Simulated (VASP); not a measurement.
AcCuSi, 3 atoms in the cell. Symmetry: P-6m2, No. 187, hexagonal system. Conventional cell: a = 4.208 Å, b = 4.208 Å, c = 4.360 Å, α = 90.00°, β = 90.00°, γ = 120.00°. Ac (site symmetry -6m2) has 6 Cu at 3.26 Å and 6 Si at 3.26 Å and 8 Ac at 4.21 to 4.36 Å within 4.4 Å. Within 3.3 Å of Cu (site symmetry -6m2) lie 3 Si at 2.43 Å and 6 Ac at 3.26 Å. Within 3.3 Å of Si (site symmetry -6m2) lie 3 Cu at 2.43 Å and 6 Ac at 3.26 Å. 

- Program: VASP 6.6.1
- Task: relaxation of shape and atoms at fixed volume
- Functional: PBEsol
- Potentials or basis: VASP PAW PBE potentials, release 64 (Ac, Cu, Si)
- Cutoff: 600 eV
- k mesh: 8 × 8 × 8
- Occupations: gaussian, width 0.05 eV
- Spin: no spin polarisation
- Dipole correction: no
- Further INCAR settings: ALGO = Normal; EDIFF = 1e-06; IBRION = 2; EDIFFG = -0.01; NSW = 60; ISIF = 4

Potentials or basis: VASP PAW PBE potentials, release 64 (Ac, Cu, Si).

The run is started by

```console
$ cat potpaw_PBE.64/Ac/POTCAR potpaw_PBE.64/Cu/POTCAR potpaw_PBE.64/Si/POTCAR > POTCAR
$ mpirun -np 1 vasp_std > vasp.out
```

Hardware: 1 thread of Intel(R) Xeon(R) Platinum 8259CL CPU @ 2.50GHz (Skylake/Cascade Lake), with other jobs on the host.

Problem. Estimate the wall time of this run.

Solution. Wall time 2.9 min on 1 thread of Intel(R) Xeon(R) Platinum 8259CL CPU @ 2.50GHz (Skylake/Cascade Lake), with other jobs on the host, peak memory 0.28 GiB. Counts: scf iterations 29, k points 50, ion steps 3.
